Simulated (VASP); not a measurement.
# HfS2 in VASP: a series of runs

Runs on HfS2. Level: PBE+D3(BJ). Tasks: single point.

All numbers are computed with VASP 6.6.1; they aren't measurements. Logs are shortened: lines on timing, memory, paths and dates and some standing lists are left out, and cuts for length are marked.

## (1) The cell of the first run

The cell holds a slab with vacuum, 6 atoms: a = 3.618 Å, b = 3.618 Å, c = 23.322 Å, α = 90.00°, β = 90.00°, γ = 120.00°.

## (2) Single point, PBE+D3(BJ) (layers slid over each other)

Input file INCAR:

```
SYSTEM = HfS2
  PREC = Accurate
  ENCUT = 400
  EDIFF = 1E-6
  ISMEAR = 0
  SIGMA = 0.05
  LREAL = .False.
  LASPH = .True.
  NELM = 120
  ALGO = Normal
  ISIF = 2
  LWAVE = .False.
  LCHARG = .False.
  LDIPOL = .True.
  IDIPOL = 3
  DIPOL = 0.5 0.5 0.387
  GGA = PE
  IVDW = 12
  NBANDS = 31
  GGA_COMPAT = .False.
  NELMDL = -8
```

Input file KPOINTS:

```
Automatic mesh
0
Gamma
  9 9 1
  0 0 0
```

Input file POSCAR:

```
HfS2
1.0
    3.6184391131      0.0000000000      0.0000000000
   -1.8092195565      3.1336601940      0.0000000000
    0.0000000000      0.0000000000     23.3221817532
Hf S
2 4
Direct
    0.0000000000      0.0000000000      0.2553597044
    0.3333333333     -0.3333333333      0.5178176057
    0.3333333333      0.6666666667      0.3177700506
    0.6666666667      0.3333333333      0.1929493582
    0.6666666667      0.3333333333      0.5802279519
    1.0000000000      0.0000000000      0.4554072594
```

Potentials or basis: VASP PAW PBE potentials, release 64 (Hf_pv, S).

Command:

```
$ cat potpaw_PBE.64/Hf_pv/POTCAR potpaw_PBE.64/S/POTCAR > POTCAR
$ mpirun -np 1 vasp_std > vasp.out
```

OUTCAR:

```text
SYSTEM = HfS2
   PREC = Accurate
   ENCUT = 400
   EDIFF = 1E-6
   ISMEAR = 0
   LREAL = .False.
   LASPH = .True.
   NELM = 120
   ISIF = 2
   GGA = PE
   IVDW = 12
   NELMDL = -8
 IVDW          = 12

 ion  position               nearest neighbor table
   1  0.000  0.000  0.255-   3 2.55   4 2.55   3 2.55   4 2.55   4 2.55   3 2.55
   2  0.333  0.667  0.518-   5 2.55   5 2.55   5 2.55   6 2.55   6 2.55   6 2.55
   3  0.333  0.667  0.318-   1 2.55   1 2.55   1 2.55
   4  0.667  0.333  0.193-   1 2.55   1 2.55   1 2.55
   5  0.667  0.333  0.580-   2 2.55   2 2.55   2 2.55
   6  0.000  0.000  0.455-   2 2.55   2 2.55   2 2.55

  LATTYP: Found a hexagonal cell.
 ALAT       =     3.6184391131
 C/A-ratio  =     6.4453707867

  Lattice vectors:

 A1 = (   3.6184391131,   0.0000000000,   0.0000000000)
 A2 = (  -1.8092195565,   3.1336601940,   0.0000000000)
 A3 = (   0.0000000000,   0.0000000000,  23.3221817532)

Analysis of symmetry for initial positions (statically):
=====================================================================
 Subroutine PRICEL returns:
 Original cell was already a primitive cell.

 Routine SETGRP: Setting up the symmetry group for a
 hexagonal supercell.

 Subroutine GETGRP returns: Found 12 space group operations
 (whereof  6 operations were pure point group operations)
 out of a pool of 24 trial point group operations.

The static configuration has the point symmetry C_3v.
 The point group associated with its full space group is D_3d.

Analysis of symmetry for dynamics (positions and initial velocities):
=====================================================================
 Subroutine PRICEL returns:
 Original cell was already a primitive cell.

 Routine SETGRP: Setting up the symmetry group for a
 hexagonal supercell.

 Subroutine GETGRP returns: Found 12 space group operations
 (whereof  6 operations were pure point group operations)
 out of a pool of 24 trial point group operations.

The dynamic configuration has the point symmetry C_3v.
 The point group associated with its full space group is D_3d.

 Subroutine INISYM returns: Found 12 space group operations
 (whereof  6 operations are pure point group operations),
 and found     1 'primitive' translations

----------------------------------------------------------------------------------------

                                     Primitive cell

  volume of cell :     264.4493

  direct lattice vectors                    reciprocal lattice vectors
[... 92 lines left out ...]
   PSTRESS=    0.0 pullay stress
   NELECT =      44.0000    total number of electrons
   NUPDOWN=      -1.0000    fix difference up-down
   EMIN   =  10.00;   EMAX   =-10.00  energy-range for DOS
   EFERMI =   0.00;   METHOD = LEGACY
   ISMEAR =     0;   SIGMA  =   0.05  broadening in eV -4-tet -1-fermi 0-gaus
   EFERMI_NEDOS =   21; number of points for ismear=-14 and -15
   IALGO  =     38    algorithm
   IMIX   =      4    mixing-type and parameters
     AMIX     =   0.40;   BMIX     =  1.00
     AMIX_MAG =   1.60;   BMIX_MAG =  1.00
  volume/ion in A,a.u.               =      44.07       297.43
  Fermi-wavevector in a.u.,A,eV,Ry     =   0.900420  1.701546 11.030998  0.810755
  Thomas-Fermi vector in A             =   2.023375
   LORBIT       =      0    0 simple, 1 ext, 2 COOP (PROOUT), +10 PAW based schemes
   GGA     = PE    functional components
   LHFCALC =     F    Hartree Fock is set to
   AEXX    =    0.0000 exact exchange contribution
   IVDW    =    12    specifies the selected vdW correction
   LEPSILON=     F    determine dielectric tensor
   LRPA    =     F    only Hartree local field effects (RPA)
 non-spin polarized calculation
 Gauss-broadening in eV      SIGMA  =   0.05
  energy-cutoff  :      400.00
  volume of cell :      264.45
 maximum number of plane-waves:      4828
 NGX is ok and might be reduce to    24
   NGX = 11   NGY = 11   NGZ = 77

 dipolmoment           0.000000      0.000000      0.000001 electrons x Angstroem

 number of electron      44.0000007 magnetization

 dipolmoment           0.000000      0.000000     -0.000002 electrons x Angstroem

 Free energy of the ion-electron system (eV)
  ---------------------------------------------------
  ext. energy  EPLUGINS =         0.00000000
  ---------------------------------------------------
  free energy    TOTEN  =       -45.81697740 eV

  energy without entropy =      -45.81697740  energy(sigma->0) =      -45.81697740

 E-fermi :  -1.1667     XC(G=0):  -5.3153

 val. band max:       -1.5026743363   @ k =   0.0000   0.0000   0.0000
 cond. band min:      -0.3738300715   @ k =   0.4444   0.0000   0.0000
 fundamental gap:      1.1288442647
 Fermi energy:        -1.1666613752

 k-point     1 :       0.0000    0.0000    0.0000
  band No.  band energies     occupation
      1     -32.1737      2.00000
      2     -32.1737      2.00000
      3     -32.0609      2.00000
      4     -32.0609      2.00000
      5     -32.0609      2.00000
      6     -32.0609      2.00000
[... 397 lines left out ...]
     30       4.4359      0.00000
     31       4.4360      0.00000

------------------------ aborting loop because EDIFF is reached ----------------------------------------

 vacuum level on the upper side and lower side of the slab       (xc-potential included)        -0.102        -0.103

 Edisp (eV)   -1.62442

 E8    (eV) :    -0.7209

  FORCE on cell =-STRESS in cart. coord.  units (eV):
  Direction    XX          YY          ZZ          XY          YZ          ZX
  --------------------------------------------------------------------------------------
  -------------------------------------------------------------------------------------
  Total      -0.74618    -0.74618    -0.84050    -0.00000     0.00000     0.00000
  in kB      -4.52079    -4.52079    -5.09218    -0.00000     0.00000     0.00000
  external pressure =       -4.71 kB  Pullay stress =        0.00 kB

 VOLUME and BASIS-vectors are now :
 -----------------------------------------------------------------------------
  energy-cutoff  :      400.00
  volume of cell :      264.45
      direct lattice vectors                 reciprocal lattice vectors
     3.618439113  0.000000000  0.000000000     0.276362257  0.159557823  0.000000000
    -1.809219556  3.133660194  0.000000000     0.000000000  0.319115647  0.000000000
     0.000000000  0.000000000 23.322181753     0.000000000  0.000000000  0.042877635

 POSITION                                       TOTAL-FORCE (eV/Angst)
 -----------------------------------------------------------------------------------
      0.00000      0.00000      5.95555        -0.000000      0.000000      0.039960
     -0.00000      2.08911     12.07664         0.000000     -0.000000     -0.039960
     -0.00000      2.08911      7.41109         0.000000      0.000000     -0.052852
      1.80922      1.04455      4.50000         0.000000      0.000000      0.077266
      1.80922      1.04455     13.53218        -0.000000      0.000000     -0.077266
      0.00000      0.00000     10.62109        -0.000000     -0.000000      0.052852
 -----------------------------------------------------------------------------------
    total drift:                                0.000000     -0.000000     -0.000125

  FREE ENERGIE OF THE ION-ELECTRON SYSTEM (eV)
  ---------------------------------------------------
  free  energy   TOTEN  =       -47.4413988659 eV

  energy  without entropy=      -47.4413988659  energy(sigma->0) =      -47.44139887

 vacuum level on the upper side and lower side of the slab         4.739         4.738
```

It took 3.1 min on 1 thread of Intel Xeon (Emerald Rapids), shared host; peak memory 0.3 GiB.

What came out:

```yaml
Free_energy: -47.4414 eV
Largest_force: 0.077 eV/Å
Band_gap_on_the_k_mesh: 1.13 eV (least direct gap 2.05 eV)
Dispersion_energy_per_atom: -0.271 eV
```

Forces on the atoms (eV/Å):
```
Hf   0.000  0.000  0.040
Hf   0.000  0.000 -0.040
S    0.000  0.000 -0.053
S    0.000  0.000  0.077
S    0.000  0.000 -0.077
S    0.000  0.000  0.053
```

Caveat: the cell differs from its parent crystal (layers slid over each other); spin-orbit coupling is left out, which moves the levels of the heavy elements.

## (3) Single point, PBE+D3(BJ)

Input file INCAR:

```
PREC = Accurate
ENCUT = 400
EDIFF = 1E-6
ISMEAR = 0
SIGMA = 0.05
LREAL = F
LASPH = T
NELM = 120
ALGO = Normal
ISIF = 2
LWAVE = F
LCHARG = F
LDIPOL = T
IDIPOL = 3
DIPOL = 0.5 0.5 0.392
GGA = PE
IVDW = 12
NBANDS = 31
GGA_COMPAT = F
NELMDL = -8
```

Input file KPOINTS:

```
Automatic mesh
0
Gamma
  9 9 1
```

Input file POSCAR:

```
HfS2
1.0
    3.6184391131      0.0000000000      0.0000000000
   -1.8092195565      3.1336601940      0.0000000000
    0.0000000000      0.0000000000     23.3221817532
Hf S
2 4
Direct
    0.0000000000      0.0000000000      0.2553597044
   -0.3333333333      0.3333333333      0.5285370145
    0.3333333333      0.6666666667      0.3177700506
    0.6666666667      0.3333333333      0.1929493582
    0.0000000000      1.0000000000      0.5909473607
    0.3333333333      0.6666666667      0.4661266682
```

Potentials or basis: VASP PAW PBE potentials, release 64 (Hf_pv, S).

Command:

```
$ cat potpaw_PBE.64/Hf_pv/POTCAR potpaw_PBE.64/S/POTCAR > POTCAR
$ mpirun -np 1 vasp_std > vasp.out
```

Run time: 1.8 min. Hardware: 1 thread of Intel Xeon (Emerald Rapids), shared host; peak memory 0.3 GiB.

It converged, with:

- Free energy: -47.3951 eV
- Largest force: 0.097 eV/Å
- Band gap on the k mesh: 1.15 eV (least direct gap 1.97 eV)
- Dispersion energy per atom: -0.264 eV

Forces on the atoms (eV/Å):
```
Hf   0.000  0.000  0.038
Hf   0.000  0.000 -0.038
S    0.000  0.000 -0.097
S    0.000  0.000  0.073
S    0.000  0.000 -0.073
S    0.000  0.000  0.097
```

Levels at points of the mesh, in eV from the valence-band top:
| k point | band 20 | band 21 | band 22 | band 23 | band 24 | band 25 |
| --- | --- | --- | --- | --- | --- | --- |
| (0.00, 0.00, 0.00) | -0.06 | 0.00 | 0.00 | 2.06 | 2.06 | 2.06 |

Caveat: spin-orbit coupling is left out, which moves the levels of the heavy elements.

(Part 1 of 2 ends here.)
